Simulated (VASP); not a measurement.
# Ti (P6/mmm) in VASP: a series of runs

Ti is run at these levels: PBE; tasks: single point.

All numbers are computed with VASP 6.6.1; they aren't measurements. Logs are shortened: lines on timing, memory, paths and dates and some standing lists are left out, and cuts for length are marked.

### Step 1. The cell of the first run

It takes space group P6/mmm (No. 191, hexagonal). Conventional cell: a = 4.553 Å, b = 4.553 Å, c = 2.860 Å, α = 90.00°, β = 90.00°, γ = 120.00°. Ti (site symmetry 6/mmm) has 14 Ti at 2.86 to 2.99 Å within 3.8 Å. Within 3.5 Å of Ti (site symmetry -6m2) lie 11 Ti at 2.63 to 2.99 Å.

This isn't the form of Ti at room conditions, which is hcp.

### Step 2. Single point, PBE (strained)

Input file INCAR:

```
ALGO = All
EDIFF = 1E-6
ENCUT = 550
GGA = PE
GGA_COMPAT = False
ISEARCH = 1
ISIF = 2
ISMEAR = 0
KPAR = 4
LASPH = True
LCHARG = False
LREAL = False
LWAVE = False
NBANDS = 25
NELM = 300
PREC = Accurate
SIGMA = 0.1
```

Input file KPOINTS:

```
k-points
0
Gamma
  12 12 14
```

Input file POSCAR:

```
Ti
1.0
    4.5531702949      0.0000000000      0.0000000000
   -2.2765851474      3.9431611431      0.0000000000
    0.0000000000      0.0000000000      2.8598483144
Ti
3
Direct
    0.0000000000      0.0000000000      0.0000000000
    0.3333333333      0.6666666667      0.5000000000
    0.6666666667      0.3333333333      0.5000000000
```

Potentials or basis: VASP PAW PBE potentials, release 64 (Ti_sv).

On the command line:

```
$ cat potpaw_PBE.64/Ti_sv/POTCAR > POTCAR
$ mpirun -np 4 vasp_std > vasp.out
```

OUTCAR:

```text
EDIFF = 1E-6
   ENCUT = 550
   GGA = PE
   ISIF = 2
   ISMEAR = 0
   LASPH = True
   LREAL = False
   NELM = 300
   PREC = Accurate

 ion  position               nearest neighbor table
   1  0.000  0.000  0.000-
   2  0.333  0.667  0.500-   3 2.63   3 2.63   3 2.63
   3  0.667  0.333  0.500-   2 2.63   2 2.63   2 2.63

  LATTYP: Found a hexagonal cell.
 ALAT       =     4.5531702949
 C/A-ratio  =     0.6281004507

  Lattice vectors:

 A1 = (   4.5531702949,   0.0000000000,   0.0000000000)
 A2 = (  -2.2765851474,   3.9431611431,   0.0000000000)
 A3 = (   0.0000000000,   0.0000000000,   2.8598483144)

Analysis of symmetry for initial positions (statically):
=====================================================================
 Subroutine PRICEL returns:
 Original cell was already a primitive cell.

 Routine SETGRP: Setting up the symmetry group for a
 hexagonal supercell.

 Subroutine GETGRP returns: Found 24 space group operations
 (whereof 24 operations were pure point group operations)
 out of a pool of 24 trial point group operations.

The static configuration has the point symmetry D_6h.

Analysis of symmetry for dynamics (positions and initial velocities):
=====================================================================
 Subroutine PRICEL returns:
 Original cell was already a primitive cell.

 Routine SETGRP: Setting up the symmetry group for a
 hexagonal supercell.

 Subroutine GETGRP returns: Found 24 space group operations
 (whereof 24 operations were pure point group operations)
 out of a pool of 24 trial point group operations.

The dynamic configuration has the point symmetry D_6h.

 Subroutine INISYM returns: Found 24 space group operations
 (whereof 24 operations are pure point group operations),
 and found     1 'primitive' translations

----------------------------------------------------------------------------------------

                                     Primitive cell

  volume of cell :      51.3454

  direct lattice vectors                    reciprocal lattice vectors
     4.553170295  0.000000000  0.000000000     0.219627191  0.126801818  0.000000000
    -2.276585147  3.943161143  0.000000000     0.000000000  0.253603635  0.000000000
     0.000000000  0.000000000  2.859848314     0.000000000  0.000000000  0.349668895

  length of vectors
     4.553170295  4.553170295  2.859848314     0.253603635  0.253603635  0.349668895

  position of ions in fractional coordinates (direct lattice)
     0.000000000  0.000000000  0.000000000
     0.333333333  0.666666667  0.500000000
     0.666666667  0.333333333  0.500000000

  ion indices of the primitive-cell ions
   primitive index   ion index
                 1           1
                 2           2
                 3           3

----------------------------------------------------------------------------------------

 KPOINTS: k-points

Automatic generation of k-mesh.
 Grid dimensions read from file:
 generate k-points for:   12   12   14

 Generating k-lattice:

  Cartesian coordinates                     Fractional coordinates (reciprocal lattice)
     0.018302266  0.010566818  0.000000000     0.083333333  0.000000000  0.000000000
     0.000000000  0.021133636  0.000000000     0.000000000  0.083333333  0.000000000
     0.000000000  0.000000000  0.024976350     0.000000000  0.000000000  0.071428571

  Length of vectors
     0.021133636  0.021133636  0.024976350

  Shift w.r.t. Gamma in fractional coordinates (k-lattice)
     0.000000000  0.000000000  0.000000000

 Subroutine IBZKPT returns following result:
 ===========================================

 Found    152 irreducible k-points:

 Following reciprocal coordinates:
            Coordinates               Weight
  0.000000  0.000000  0.000000      1.000000
  0.083333 -0.000000  0.000000      6.000000
  0.166667 -0.000000  0.000000      6.000000
  0.250000 -0.000000  0.000000      6.000000
  0.333333  0.000000  0.000000      6.000000
  0.416667 -0.000000  0.000000      6.000000
[... 16 lines left out ...]
  0.250000 -0.000000  0.071429     12.000000
  0.333333  0.000000  0.071429     12.000000
 [... further k-points ...]
   k-points           NKPTS =    152   k-points in BZ     NKDIM =    152   number of bands    NBANDS=     25
   number of dos      NEDOS =    301   number of ions     NIONS =      3
   total plane-waves  NPLWV =  31104
   dimension x,y,z NGX =    36 NGY =   36 NGZ =   24
   dimension x,y,z NGXF=    72 NGYF=   72 NGZF=   48
   ions per type =               3
   NGX,Y,Z   is equivalent  to a cutoff of  13.14, 13.14, 13.95 a.u.
   NGXF,Y,Z  is equivalent  to a cutoff of  26.29, 26.29, 27.90 a.u.
 SYSTEM =  unknown system
   PREC   = accura    normal or accurate (medium, high low for compatibility)
   ISTART =      0    job   : 0-new  1-cont  2-samecut
   ICHARG =      2    charge: 1-file 2-atom 10-const
   ISPIN  =      1    spin polarized calculation?
   LNONCOLLINEAR =      F non collinear calculations
   LSORBIT =      F    spin-orbit coupling
   LASPH  =      T    aspherical Exc in radial PAW
   ENCUT  =  550.0 eV  40.42 Ry    6.36 a.u.   8.71  8.71  5.47*2*pi/ulx,y,z
   NELM   =    300;   NELMIN=  2; NELMDL= -5     # of ELM steps
   EDIFF  = 0.1E-05   stopping-criterion for ELM
   LREAL  =      F    real-space projection
   EDIFFG = 0.1E-04   stopping-criterion for IOM
   NSW    =      0    number of steps for IOM
   IBRION =     -1    ionic relax: 0-MD 1-quasi-New 2-CG
   NFREE  =      0    steps in history (QN), initial steepest desc. (CG)
   ISIF   =      2    stress and relaxation
   ISYM   =      2    0-nonsym 1-usesym 2-fastsym
   POTIM  = 0.5000    time-step for ionic-motion
   TEBEG  =    0.0;   TEEND  =   0.0 temperature during run
   PSTRESS=    0.0 pullay stress
   NELECT =      36.0000    total number of electrons
   NUPDOWN=      -1.0000    fix difference up-down
   EMIN   =  10.00;   EMAX   =-10.00  energy-range for DOS
   EFERMI =   0.00;   METHOD = LEGACY
   ISMEAR =     0;   SIGMA  =   0.10  broadening in eV -4-tet -1-fermi 0-gaus
   EFERMI_NEDOS =   21; number of points for ismear=-14 and -15
   IALGO  =     58    algorithm
   IMIX   =      4    mixing-type and parameters
     AMIX     =   0.40;   BMIX     =  1.00
     AMIX_MAG =   1.60;   BMIX_MAG =  1.00
  volume/ion in A,a.u.               =      17.12       115.50
  Fermi-wavevector in a.u.,A,eV,Ry     =   1.454371  2.748363 28.778973  2.115195
  Thomas-Fermi vector in A             =   2.571529
   LORBIT       =      0    0 simple, 1 ext, 2 COOP (PROOUT), +10 PAW based schemes
   GGA     = PE    functional components
   LHFCALC =     F    Hartree Fock is set to
   AEXX    =    0.0000 exact exchange contribution
   IVDW    =     0    specifies the selected vdW correction
   LEPSILON=     F    determine dielectric tensor
   LRPA    =     F    only Hartree local field effects (RPA)
 non-spin polarized calculation
 Gauss-broadening in eV      SIGMA  =   0.10
  energy-cutoff  :      550.00
  volume of cell :       51.35
 maximum number of plane-waves:      1529
 NGX is ok and might be reduce to    36

 number of electron      35.9999996 magnetization

 Free energy of the ion-electron system (eV)
  ---------------------------------------------------
  ext. energy  EPLUGINS =         0.00000000
  ---------------------------------------------------
  free energy    TOTEN  =       -23.52380287 eV

  energy without entropy =      -23.50992636  energy(sigma->0) =      -23.51686461

 E-fermi :   8.3915     XC(G=0): -11.5659

 val. band max:        8.3922176893   @ k =   0.3333   0.1667   0.0714
 cond. band min:       8.4063464537   @ k =   0.2500   0.2500   0.3571
 fundamental gap:      0.0141287644
 Fermi energy:         8.3914604531

 k-point     1 :       0.0000    0.0000    0.0000
  band No.  band energies     occupation
      1     -48.5200      2.00000
      2     -48.2461      2.00000
      3     -48.0726      2.00000
      4     -24.8342      2.00000
      5     -24.8342      2.00000
      6     -24.7199      2.00000
[... 17 lines left out ...]
     24      10.1926      0.00000
     25      10.2090      0.00000

 k-point     2 :       0.0833   -0.0000    0.0000
  band No.  band energies     occupation
      1     -48.5190      2.00000
      2     -48.2442      2.00000
      3     -48.0754      2.00000
      4     -24.8563      2.00000
      5     -24.8517      2.00000
      6     -24.6978      2.00000
[... 17 lines left out ...]
     24       9.9380      0.00000
     25      10.4342      0.00000

 k-point     3 :       0.1667   -0.0000    0.0000
  band No.  band energies     occupation
      1     -48.5166      2.00000
      2     -48.2387      2.00000
      3     -48.0838      2.00000
      4     -24.8973      2.00000
      5     -24.8726      2.00000
      6     -24.6564      2.00000
[... 17 lines left out ...]
     24       9.9260      0.00000
     25      10.6851      0.00000

 k-point     4 :       0.2500   -0.0000    0.0000
  band No.  band energies     occupation
      1     -48.5133      2.00000
      2     -48.2294      2.00000
      3     -48.0967      2.00000
      4     -24.9371      2.00000
      5     -24.8747      2.00000
      6     -24.6162      2.00000
[... 17 lines left out ...]
     24      10.1824      0.00000
     25      11.0399      0.00000

 k-point     5 :       0.3333    0.0000    0.0000
  band No.  band energies     occupation
      1     -48.5101      2.00000
      2     -48.2172      2.00000
      3     -48.1125      2.00000
      4     -24.9687      2.00000
      5     -24.8559      2.00000
      6     -24.5843      2.00000
[... 17 lines left out ...]
     24      10.4942      0.00000
     25      11.0464      0.00000

 k-point     6 :       0.4167   -0.0000    0.0000
  band No.  band energies     occupation
      1     -48.5079      2.00000
      2     -48.2047      2.00000
      3     -48.1275      2.00000
      4     -24.9889      2.00000
      5     -24.8253      2.00000
      6     -24.5743      2.00000
[... 17 lines left out ...]
     24      10.6030      0.00000
     25      10.8702      0.00000
[... 393 lines left out ...]
 k-point    21 :       0.0833   -0.0000    0.0714
  band No.  band energies     occupation
      1     -48.5161      2.00000
      2     -48.2424      2.00000
      3     -48.0731      2.00000
      4     -24.8512      2.00000
      5     -24.8469      2.00000
      6     -24.6957      2.00000
[... 17 lines left out ...]
     24       9.9651      0.00000
     25      10.5071      0.00000

 k-point    22 :       0.1667   -0.0000    0.0714
  band No.  band energies     occupation
      1     -48.5137      2.00000
      2     -48.2367      2.00000
      3     -48.0815      2.00000
      4     -24.8913      2.00000
      5     -24.8678      2.00000
      6     -24.6557      2.00000
[... 17 lines left out ...]
     24       9.9382      0.00000
     25      10.7915      0.00000

 k-point    23 :       0.2500   -0.0000    0.0714
  band No.  band energies     occupation
      1     -48.5106      2.00000
      2     -48.2273      2.00000
      3     -48.0944      2.00000
      4     -24.9303      2.00000
      5     -24.8706      2.00000
      6     -24.6169      2.00000
[... 17 lines left out ...]
     24      10.1622      0.00000
     25      11.1446      0.00000

 k-point    24 :       0.3333    0.0000    0.0714
  band No.  band energies     occupation
      1     -48.5076      2.00000
      2     -48.2149      2.00000
      3     -48.1102      2.00000
      4     -24.9614      2.00000
      5     -24.8530      2.00000
      6     -24.5862      2.00000
[... 17 lines left out ...]
     24      10.4717      0.00000
     25      10.9697      0.00000

 [... further k-points ...]

------------------------ aborting loop because EDIFF is reached ----------------------------------------

  FORCE on cell =-STRESS in cart. coord.  units (eV):
  Direction    XX          YY          ZZ          XY          YZ          ZX
  --------------------------------------------------------------------------------------
  -------------------------------------------------------------------------------------
  Total        0.2860468      0.2860468     -0.6447648      0.0000000      0.0000000      0.0000000
  in kB        8.9257826      8.9257826    -20.1191910      0.0000000      0.0000000      0.0000000
  external PRESSURE =      -0.7558753 kB  Pullay stress =       0.0000000 kB

 VOLUME and BASIS-vectors are now :
 -----------------------------------------------------------------------------
  energy-cutoff  :      550.00
  volume of cell :       51.35
      direct lattice vectors                 reciprocal lattice vectors
     4.553170295  0.000000000  0.000000000     0.219627191  0.126801818  0.000000000
    -2.276585147  3.943161143  0.000000000     0.000000000  0.253603635  0.000000000
     0.000000000  0.000000000  2.859848314     0.000000000  0.000000000  0.349668895

 POSITION                                       TOTAL-FORCE (eV/Angst)
 -----------------------------------------------------------------------------------
      0.00000      0.00000      0.00000         0.000000      0.000000      0.000000
     -0.00000      2.62877      1.42992        -0.000000      0.000000     -0.000000
      2.27659      1.31439      1.42992         0.000000     -0.000000      0.000000
 -----------------------------------------------------------------------------------
    total drift:                                0.000000      0.000000     -0.000000

  FREE ENERGIE OF THE ION-ELECTRON SYSTEM (eV)
  ---------------------------------------------------
  free  energy   TOTEN  =       -23.5238028654 eV

  energy  without entropy=      -23.5099278079  energy(sigma->0) =      -23.51686534
```

Wall time 4.4 min (4 MPI ranks of AMD EPYC, shared host); peak memory 0.44 GiB.

Results:

```yaml
Free_energy: -23.5238 eV
Pressure: -0.1 GPa
Band_gap_on_the_k_mesh: zero (bands 18 and 19 overlap by 0.31 eV)
```

Caveat: the cell differs from its parent crystal (strained).

### Step 3. Single point, PBE

Input file INCAR:

```
PREC = Accurate ; ENCUT = 550
EDIFF = 1E-6 ; ISMEAR = 0
SIGMA = 0.1 ; LREAL = False
LASPH = True ; NELM = 300
ALGO = All ; ISIF = 2
LWAVE = False ; LCHARG = False
GGA = PE ; ISYM = 0
NBANDS = 25 ; GGA_COMPAT = False
ISEARCH = 1 ; KPAR = 4
```

Input file KPOINTS:

```
Automatic mesh
0
Gamma
  12 8 9
```

Input file POSCAR:

```
Ti
1.0
    2.8321726474      0.0000000000      0.0000000000
    0.0000000000      4.5795363010      0.0000000000
    0.0000000000     -2.2897681505      3.9659947743
Ti
3
Direct
    0.0000000000      0.0000000000      0.0000000000
    0.5000000000      0.6666666667      0.3333333333
    0.5000000000      0.3333333333      0.6666666667
```

Potentials or basis: VASP PAW PBE potentials, release 64 (Ti_sv).

On the command line:

```
$ cat potpaw_PBE.64/Ti_sv/POTCAR > POTCAR
$ mpirun -np 4 vasp_std > vasp.out
```

Wall time 3.8 min (4 MPI ranks of Intel Xeon 6975P-C (Granite Rapids), shared host); peak memory 1 GiB.

The run converged. Its results:

- Free energy: -23.5299 eV
- Pressure: -0.2 GPa
- Band gap on the k mesh: zero (bands 18 and 19 overlap by 0.33 eV)

Stress tensor (GPa, compression positive):
```
-0.31  0.00  0.00
 0.00 -0.20  0.01
 0.00  0.01 -0.22
```

Levels at points of the mesh, in eV from the Fermi level:
```csv
k point,band 14,band 15,band 16,band 17,band 18,band 19,band 20,band 21,band 22,band 23
"(0.00, 0.00, 0.00)",-1.93,-0.71,-0.71,-0.61,-0.61,-0.03,0.68,1.29,1.29,1.81
"(0.50, 0.00, 0.00)",-2.07,-2.07,-1.73,-1.61,-1.61,1.06,1.06,1.25,1.25,2.93
"(0.00, 0.50, 0.00)",-3.57,-2.61,-0.40,-0.39,-0.35,0.06,0.53,1.04,1.10,1.91
"(0.50, 0.50, 0.00)",-2.10,-1.68,-1.16,-0.68,-0.63,0.36,0.81,0.92,1.04,2.22
```
